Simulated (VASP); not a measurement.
# TiPdSe2: relaxation of shape and atoms at fixed volume with PBE

The system is TiPdSe2.

```
Ti Pd Se
1.0
     3.64126    0.00000    0.00000
    -1.82063    3.15342    0.00000
     0.00000    0.00000    6.22217
Ti Pd Se
1 1 2
Cartesian
  0.0000 0.0000 0.0000
  0.0000 0.0000 3.1111
  0.0000 2.1023 1.4936
  1.8206 1.0511 4.7285
```

```
Program                : VASP 6.6.1
Task                   : relaxation of shape and atoms at fixed volume
Functional             : PBE
Potentials or basis    : VASP PAW PBE potentials, release 64 (Ti_sv, Pd, Se)
Cutoff                 : 500 eV
k mesh                 : 12 × 12 × 8
Occupations            : gaussian, width 0.1 eV
Spin                   : no spin polarisation
Dipole correction      : no
Further INCAR settings : ALGO = Normal; EDIFF = 1e-07; IBRION = 2; EDIFFG = -0.01; NSW = 50; ISIF = 4
```

```
Energy gained by relaxing    : 0.3 meV/atom
Ionic steps                  : 3
Pressure after relaxing      : 3.3 GPa
Largest force after relaxing : 0.009 eV/Å
Band gap on the k mesh       : zero (bands 17 and 18 overlap by 0.21 eV)
```

Forces in eV/Å, atoms in the order of the input:
```
Ti   0.000  0.000  0.000
Pd   0.000  0.000  0.000
Se   0.000  0.000 -0.009
Se   0.000  0.000  0.009
```

Stress tensor (GPa, compression positive):
```
3.28 0.00 0.00
0.00 3.28 0.00
0.00 0.00 3.37
```

Step by step:
```tsv
step	energy change (eV)	largest force (eV/Å)	pressure (GPa)	volume (Å³)
1	0.0000	0.0910	3.44	71.45
2	-0.0009	0.0311	3.36	71.45
3	-0.0010	0.0090	3.31	71.45
```

Final structure:
```xyz
4
Lattice="3.6356 0.0000 0.0000 -1.8178 3.1485 0.0000 0.0000 0.0000 6.2415" Properties=species:S:1:pos:R:3 pbc="T T T"
Ti   -1.8178    3.1485    0.0000
Pd   -1.8178    3.1485    3.1207
Se    0.0000    2.0990    1.5056
Se    1.8178    1.0495    4.7359
```

Levels at points of the mesh, in eV from the Fermi level:
| k point | band 15 | band 16 | band 17 | band 18 | band 19 | band 20 |
| --- | --- | --- | --- | --- | --- | --- |
| (0.00, 0.00, 0.00) | -1.77 | -1.35 | -1.35 | 0.19 | 0.19 | 0.98 |
| (0.50, 0.00, 0.00) | -2.00 | -1.38 | -1.27 | 0.43 | 0.94 | 1.21 |
| (0.00, 0.00, 0.50) | -2.46 | -0.05 | -0.05 | 0.24 | 0.47 | 0.47 |
| (0.50, 0.00, 0.50) | -1.86 | -0.89 | -0.37 | 0.35 | 0.92 | 1.13 |

It took 5.9 min on 1 thread of Oxide Virtual Turin-like Processor, on a shared host, peak memory 0.32 GiB.
